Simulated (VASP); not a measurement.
A run of VASP 6.6.1:

Contents of INCAR:

```
PREC = Accurate
ENCUT = 520
EDIFF = 1E-7
ISMEAR = 0
SIGMA = 0.1
LREAL = F
LASPH = T
NELM = 100
ALGO = Normal
ISIF = 2
LWAVE = F
LCHARG = F
LDIPOL = T
IDIPOL = 3
DIPOL = 0.5 0.5 0.502
GGA = PE
ISYM = 0
NBANDS = 15
```

File KPOINTS:

```
regular mesh
0
Gamma
  9 4 1
```

File POSCAR:

```
Mg
1.0
    3.2034417932      0.0000000000      0.0000000000
   -1.6017208966      7.8153198520      0.0000000000
    0.0000000000      0.0000000000     17.9780731148
Mg
6
Direct
    0.8493879956      0.6987759913      0.3893631957
    0.5210014932      0.0420029864      0.4233852182
    0.1926149907      0.3852299814      0.4574072407
    0.3710660944      0.7414803149      0.5500823296
    0.0426232582      0.0834482649      0.5803584248
    0.7128162912      0.4251093731      0.6110283952
```

Potentials or basis: VASP PAW PBE potentials, release 64 (Mg).

Launch:

```console
$ cat potpaw_PBE.64/Mg/POTCAR > POTCAR
$ mpirun -np 1 vasp_std > vasp.out
```

Hardware: 1 thread of Intel(R) Xeon(R) Platinum 8259CL CPU @ 2.50GHz (Skylake/Cascade Lake) (shared host).

Question: How long does it take, and how much memory?

Answer: It took 3.5 min on 1 thread of Intel(R) Xeon(R) Platinum 8259CL CPU @ 2.50GHz (Skylake/Cascade Lake), on a shared host, peak memory 0.47 GiB. Counts: scf iterations 20, k points 19.
